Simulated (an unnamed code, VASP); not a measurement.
**Rb2Sb in VASP and in the unnamed code**

```
Rb Sb
1.0
     6.28615    0.00000    0.00000
     0.00000    6.28615    0.00000
     0.00000    0.00000    6.28615
Rb Sb
4 2
Cartesian
  1.5715 1.5715 1.5715
  1.5715 4.7146 4.7146
  4.7146 4.7146 1.5715
  4.7146 1.5715 4.7146
  0.0000 0.0000 0.0000
  3.1431 3.1431 3.1431
```

Alike in both runs: task single point; functional PBE; k mesh 4 × 4 × 4; occupations gaussian, width 0.1 eV; no spin polarisation.

|  | VASP | unnamed code |
| --- | --- | --- |
| version | VASP 6.6.1 | unnamed code |
| potentials or method | VASP PAW PBE potentials, release 64 (Rb_sv, Sb) | scalar-relativistic, plane waves, PAW |
| plane-wave cutoff (eV) | 520 | 420 |
| valence electrons in the cell | 46 | 66 |

|  | VASP | unnamed code | unnamed code less VASP |
| --- | --- | --- | --- |
| gap on the k mesh at the Fermi level (eV) | none | none | - |
| pressure (GPa) | 16.9 | 16.8 | -0.02 |

A gap of «none» marks a metal or a gap that the smearing closes. With one functional, cell and mesh, what is left measures potentials, basis and numerics. VASP's potentials hold 46 valence electrons a cell and the unnamed code's 66, so a difference there can come from the potentials and not from the codes.

Neither program's run includes spin-orbit coupling.

Run times:

- unnamed code: 6.5 s of wall time on 1 thread of an Intel Xeon Platinum 8488C (Sapphire Rapids), started by `dft run input.yaml --threads 1 --pin off --max-ram 2560MiB --backend cpu --events-out ev --progress --plain --runs-dir out`.

Each run was timed once on a host shared with other jobs, which can slow it. A run may also have computed things that aren't shown. The unnamed code was a development build. These times show the scale of the cost.
